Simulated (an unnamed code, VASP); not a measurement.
**Two plane-wave programs on Ga2BSb3**

INCAR

```
PREC = Accurate
ENCUT = 520
EDIFF = 1E-6
ISMEAR = 0
SIGMA = 0.1
LREAL = False
LASPH = True
NELM = 100
ALGO = Normal
ISIF = 2
LWAVE = False
LCHARG = False
GGA = PE
NBANDS = 31
```

File KPOINTS:

```
Automatic mesh
0
Gamma
  4 4 2
```

File POSCAR:

```
Ga2BSb3
1.0
    4.1125460900      0.0000000000      0.0000000000
    0.0000000000      4.1125460900      0.0000000000
    0.0000000000      0.0000000000      8.4326575200
Ga B Sb
2 1 3
Direct
    0.5000000000      0.5000000000      0.8050799500
    0.5000000000      0.5000000000      0.1949200500
    0.0000000000      0.0000000000      0.5000000000
    0.0000000000      0.0000000000      0.0000000000
    0.0000000000      0.0000000000      0.2753997500
    0.0000000000      0.0000000000      0.7246002500
```

Input for the unnamed code:

```yaml
crystal:
  lattice:
    - [4.11254609, 0.0, 0.0]
    - [0.0, 4.11254609, 0.0]
    - [0.0, 0.0, 8.43265752]
  atoms:
    - { symbol: Ga, position: [0.5, 0.5, 0.80507995] }
    - { symbol: Ga, position: [0.5, 0.5, 0.19492005] }
    - { symbol: B, position: [0.0, 0.0, 0.5] }
    - { symbol: Sb, position: [0.0, 0.0, 0.0] }
    - { symbol: Sb, position: [0.0, 0.0, 0.27539975] }
    - { symbol: Sb, position: [0.0, 0.0, 0.72460025] }
basis:
  ecutwfc: 420
kpoints:
  mp_grid: { grid: [4, 4, 2] }
hamiltonian:
  xc: pbe
scf:
  occupations: { method: gaussian, width: 0.1 }
  lower_state_search: "off"
output:
  forces: true
  stress: true
  eigenvalues: true
```

Alike in both runs: task single point; functional PBE; k mesh 4 × 4 × 2; occupations gaussian, width 0.1 eV; no spin polarisation.

```csv
,VASP,unnamed code
version,VASP 6.6.1,unnamed code
potentials or method,"VASP PAW PBE potentials, release 64 (Ga_d, B, Sb)","scalar-relativistic, plane waves, PAW"
plane-wave cutoff (eV),520,420
valence electrons in the cell,44,74
```

The unnamed code gave:

```
gap on the k mesh at the Fermi level (eV)                     : none
pressure (GPa)                                                : 24.0
traceless stress, the component that is largest in VASP (GPa) : 39.10
rms of the force components (eV/Å)                            : 1.449
```

**Question.** Which values does VASP return?

**Answer.** gap on the k mesh at the Fermi level (eV): none; pressure (GPa): 24.5; traceless stress, the component that is largest in VASP (GPa): 39.91; rms of the force components (eV/Å): 1.402.

Atom by atom the forces differ by 0.047 eV/Å (rms over components). A gap of «none» marks a metal or a gap that the smearing closes. VASP's potentials hold 44 valence electrons a cell and the unnamed code's 74, so a difference there can come from the potentials and not from the codes.

The k mesh is coarse, so the values compare programs but aren't converged. Spin-orbit coupling is off throughout.

Cost of the runs:

|  | unnamed code | VASP |
| --- | --- | --- |
| wall time | 9.4 s | not given |
| run on | 1 thread | 1 core |
| processor | Intel Xeon at 2.7 GHz | AMD EPYC 9R45 (Zen 5) |
| launch command | `dft run input.yaml --threads 1 --pin off --max-ram 2560MiB --backend cpu --events-out ev --progress --plain --runs-dir out` | `mpirun -np 1 vasp_std > vasp.out` |

Each run was timed once on a shared host, so it is rough. A time includes anything else that the run computed. The unnamed code was a development build.
